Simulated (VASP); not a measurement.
YN: density of states with PBE

YN:

```xyz
2
Lattice="3.3549 0.0000 0.0000 -1.6774 2.9054 0.0000 0.0000 0.0000 3.0527" Properties=species:S:1:pos:R:3 pbc="T T T"
Y     1.6774    0.9685    0.0000
N     0.0000    1.9369    1.5264
```

- Program: VASP 6.6.1
- Task: density of states
- Functional: PBE
- Potentials or basis: VASP PAW PBE potentials, release 64 (Y_sv, N)
- Cutoff: 520 eV
- k mesh: 12 × 12 × 12
- Occupations: gaussian, width 0.01 eV
- Spin: no spin polarisation
- Dipole correction: no
- k mesh for the DOS: 18 × 18 × 18
- Occupations for the DOS: tetrahedron
- Further INCAR settings: ALGO = Normal; EDIFF = 1e-06

* Valence electrons inside the program's atomic spheres: Y 9.86; N 3.65

Levels at points of the mesh, in eV from the Fermi level:
```csv
k point,band 4,band 5,band 6,band 7,band 8,band 9,band 10,band 11,band 12
"(0.00, 0.00, 0.00)",-21.22,-13.32,-1.70,-1.70,-0.08,0.05,2.97,5.71,5.71
"(0.50, 0.00, 0.00)",-21.10,-12.06,-3.88,-1.22,-0.70,0.29,5.27,6.15,6.94
"(0.00, 0.00, 0.50)",-21.32,-11.56,-4.51,-1.11,-1.11,3.11,3.11,4.90,5.06
"(0.50, 0.00, 0.50)",-21.51,-12.36,-3.26,-2.55,-2.39,2.59,5.37,7.14,7.95
```

Wall time 72 s on 1 thread of Intel(R) Xeon(R) Platinum 8488C (Sapphire Rapids) (shared host), peak memory 0.29 GiB.
